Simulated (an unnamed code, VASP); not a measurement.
# Ta: VASP beside the unnamed code

Contents of INCAR:

```
SYSTEM = Ta
ALGO = Fast
EDIFF = 1E-6
ENCUT = 520
GGA = PS
ISIF = 2
ISMEAR = 0
LASPH = .True.
LCHARG = .False.
LREAL = .False.
LWAVE = .False.
NBANDS = 54
NELM = 100
PREC = Accurate
SIGMA = 0.15
```

File KPOINTS:

```
k-points
0
Gamma
  12 12 6
  0 0 0
```

POSCAR

```
Ta
1.0
    4.8958972506      0.0000000000      0.0000000000
   -2.4479486253      4.3691075779      0.0000000000
    0.0000000000      0.0000000000      8.3683696052
Ta
8
Direct
    0.0000000000      0.3231711699      0.0000000000
    0.3231711699      0.0000000000      0.0000000000
    0.6768288301      0.6768288301      0.0000000000
    0.0000000000      0.6768288301      0.5000000000
    0.6768288301      0.0000000000      0.5000000000
    0.3231711699      0.3231711699      0.5000000000
    0.6666666667      0.3333333333      0.7500000000
    0.3333333333      0.6666666667      0.2500000000
```

Input for the unnamed code:

```yaml
crystal:
  lattice:
    - [4.8958972506, 0.0, 0.0]
    - [-2.4479486253, 4.3691075779, 0.0]
    - [0.0, 0.0, 8.3683696052]
  atoms:
    - { symbol: Ta, position: [0.0, 0.3231711699, 0.0] }
    - { symbol: Ta, position: [0.3231711699, 0.0, 0.0] }
    - { symbol: Ta, position: [0.6768288301, 0.6768288301, 0.0] }
    - { symbol: Ta, position: [0.0, 0.6768288301, 0.5] }
    - { symbol: Ta, position: [0.6768288301, 0.0, 0.5] }
    - { symbol: Ta, position: [0.3231711699, 0.3231711699, 0.5] }
    - { symbol: Ta, position: [0.6666666667, 0.3333333333, 0.75] }
    - { symbol: Ta, position: [0.3333333333, 0.6666666667, 0.25] }
basis:
  ecutwfc: 420
kpoints:
  mp_grid: { grid: [12, 12, 6] }
hamiltonian:
  xc: pbesol
scf:
  occupations: { method: gaussian, width: 0.15 }
output:
  forces: true
  stress: true
  eigenvalues: true
```

Change from the starting cell: strain -0.0150 x Voigt [1, -1, 0, 0, 0, 0], atoms carried along.

Alike in both runs: task single point; functional PBEsol; k mesh 12 × 12 × 6; occupations gaussian, width 0.15 eV; no spin polarisation.

|  | VASP | unnamed code |
| --- | --- | --- |
| version | VASP 6.6.1 | unnamed code |
| potentials or method | VASP PAW PBE potentials, release 64 (Ta_pv) | scalar-relativistic, plane waves, PAW |
| plane-wave cutoff (eV) | 520 | 420 |
| valence electrons in the cell | 88 | 104 |

|  | VASP | unnamed code | unnamed code less VASP |
| --- | --- | --- | --- |
| gap on the k mesh at the Fermi level (eV) | none | none | - |
| pressure (GPa) | 0.2 | 0.1 | -0.12 |
| traceless stress, the component that is largest in VASP (GPa) | -0.62 | -0.59 | +0.029 |
| rms of the force components (eV/Å) | 0.041 | 0.040 | -0.0006 |

VASP's potentials were made for PBE, not for PBEsol. Atom by atom the forces differ by 0.001 eV/Å (rms over components). A gap of «none» marks a metal or a gap that the smearing closes. With one functional, cell and mesh, what is left measures potentials, basis and numerics. VASP's potentials hold 88 valence electrons a cell and the unnamed code's 104, so a difference there can come from the potentials and not from the codes.

Spin-orbit coupling is off throughout.

Run times:

- unnamed code: 24 s of wall time on 2 threads of an AMD EPYC 9R45 (Zen 5), started by `dft run input.yaml --threads 2 --pin off --max-ram 5120MiB --backend cpu --events-out ev --progress --plain --runs-dir out`.

Each time is that of a single run on a shared host, so it is rough. A run may also have computed things that aren't shown. The unnamed code was a development build.
